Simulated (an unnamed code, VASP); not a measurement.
MnO2 in VASP and in the unnamed code

INCAR

```
SYSTEM = MnO2
  PREC = Accurate
  ENCUT = 520
  EDIFF = 1E-6
  ISMEAR = -1
  SIGMA = 0.05
  LREAL = .False.
  LASPH = .True.
  NELM = 150
  ALGO = Normal
  ISIF = 2
  LWAVE = .False.
  LCHARG = .False.
  ISPIN = 2
  MAGMOM = 4 0 0
  LORBIT = 11
  LMAXMIX = 4
  GGA = PS
  IBRION = 2
  NSW = 60
  EDIFFG = -0.01
  LUSENCCL = .False.
```

Contents of KPOINTS:

```
Automatic mesh
0
Gamma
  9 9 5
  0 0 0
```

POSCAR

```
MnO2
1.0
    2.8565781804      0.0000000000      0.0000000000
   -1.4282890902      2.4738692722      0.0000000000
    0.0000000000      0.0000000000      4.6013740589
Mn O
1 2
Direct
    0.0000000000      0.0000000000      0.5000000000
    0.3333333333      0.6666666667      0.7062925700
    0.6666666667      0.3333333333      0.2937074300
```

The input input.yaml:

```yaml
crystal:
  lattice:
    - [2.8565781804, 0.0, 0.0]
    - [-1.4282890902, 2.4738692722, 0.0]
    - [0.0, 0.0, 4.6013740589]
  atoms:
    - { symbol: Mn, position: [0.0, 0.0, 0.5], spin: 4.0 }
    - { symbol: O, position: [0.3333333333, 0.6666666667, 0.70629257] }
    - { symbol: O, position: [0.6666666667, 0.3333333333, 0.29370743] }
hamiltonian:
  xc: pbesol
  pseudopotentials: { kind: paw }
magnetization:
  spin_polarized: true
kpoints:
  mp_grid: { grid: [9, 9, 5] }
scf:
  occupations: { method: fermi_dirac, width: 0.05 }
output:
  forces: true
  stress: true
  eigenvalues: true
relax:
  f_tol: 0.01
  max_steps: 40
```

Alike in both runs: task relaxation of the atoms; functional PBEsol; k mesh 9 × 9 × 5; occupations fermi-dirac, width 0.05 eV; collinear spin.

```csv
,VASP,unnamed code
version,VASP 6.6.1,unnamed code
potentials or method,"VASP PAW PBE potentials, release 64 (Mn_pv, O)",unnamed-code PAW
plane-wave cutoff (eV),520,420
valence electrons in the cell,25,27
```

The unnamed code gave:

```
gap on the k mesh at the Fermi level, each at its own relaxed structure (eV) : 0.71
net moment per atom (μB)                                                     : 1.00
size of the moment on the site where the two differ most (μB)                : 2.48
```

Problem. Which values does VASP return?

Solution. gap on the k mesh at the Fermi level, each at its own relaxed structure (eV): 0.69; net moment per atom (μB): 1.00; size of the moment on the site where the two differ most (μB): 2.83.

VASP's potentials were made for PBE, not for PBEsol. Site moments also hang on the region over which each program counts them. VASP's potentials hold 25 valence electrons a cell and the unnamed code's 27, so a difference there can come from the potentials and not from the codes.

Noted on the unnamed code's run: odd divisions of the mesh miss points on the zone boundary, where band edges often lie, so the gap on the mesh can be too wide.

Run times:

|  | VASP | unnamed code |
| --- | --- | --- |
| wall time | not given | 17 s |
| run on | 1 MPI rank | 2 threads |
| processor | AMD EPYC 7R13 (Zen 3) | Intel Xeon at 2.5 GHz (Skylake/Cascade Lake) |
| GPUs | 1 NVIDIA H100 GPU | none |
| launch command | `mpirun -np 1 vasp_std > vasp.out` | `dft run input.yaml --threads 2 --pin off --max-ram 5632MiB --backend cpu --events-out ev --progress --plain --runs-dir out` |

Each run was timed once on a host shared with other jobs, which can slow it. The unnamed code's time covers its whole relaxation, of 4 steps. The unnamed code was a development build. These times show the scale of the cost.
